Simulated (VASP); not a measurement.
Here is a VASP 6.6.1 calculation.

POSCAR

```
InGa3N4
1.0
    3.2232203480      0.0000000000      0.0000000000
    0.0000000000      6.4871590710      0.0000000000
    0.0000000000      0.0000000000      4.5755831523
Ga N In
3 4 1
Direct
    0.0000000000      0.7598914824     -0.0003058212
    0.5000000000      0.0000000000      0.4971145819
    0.0000000000      0.2401085176     -0.0003058212
    0.5000000000      0.7684737589      0.2356123683
    0.0000000000      0.0000000000      0.7396601746
    0.5000000000      0.2315262411      0.2356123683
    0.0000000000      0.5000000000      0.7940316134
    0.5000000000      0.5000000000      0.4985805360
```

INCAR.step1

```
PREC = Accurate
ENCUT = 660
ISMEAR = 0
SIGMA = 0.01
LREAL = False
LASPH = True
NELM = 120
NBANDS = 46
GGA = PE
ALGO = Normal
EDIFF = 1E-5
LWAVE = True
LCHARG = False
GGA_COMPAT = False
```

Contents of INCAR.step2:

```
PREC = Accurate
ENCUT = 660
EDIFF = 1E-6
ISMEAR = 0
SIGMA = 0.01
LREAL = False
LASPH = True
NELM = 120
ALGO = Normal
ISIF = 2
LWAVE = False
LCHARG = True
METAGGA = R2SCAN
LMIXTAU = True
LELF = True
LVHAR = True
NBANDS = 46
ISTART = 1
GGA_COMPAT = False
```

KPOINTS

```
Automatic mesh
0
Gamma
  6 4 4
```

Potentials or basis: VASP PAW PBE potentials, release 64 (Ga_d, N, In_d).

Launch:

```console
$ cat potpaw_PBE.64/Ga_d/POTCAR potpaw_PBE.64/N/POTCAR potpaw_PBE.64/In_d/POTCAR > POTCAR
$ cp INCAR.step1 INCAR
$ mpirun -np 1 vasp_std > vasp.out
$ cp INCAR.step2 INCAR
$ mpirun -np 1 vasp_std > vasp.out
```

(1) Predict the pressure.

(2) Estimate the largest force.

(3) Predict the band gap on the k mesh.

## Answers

(1) 6.8 GPa.

(2) 0.088 eV/Å.

(3) 1.42 eV.

Caveat: the cell stands under pressure; the PAW data sets were made with another functional, which shifts forces and pressure a little; spin-orbit coupling is left out, which moves the levels of the heavy elements.

Cost: the r2SCAN single point behind this (8 atoms in its input) needed 21 min of wall time on one MPI rank of virtual AMD Turin. The host was shared with other jobs.
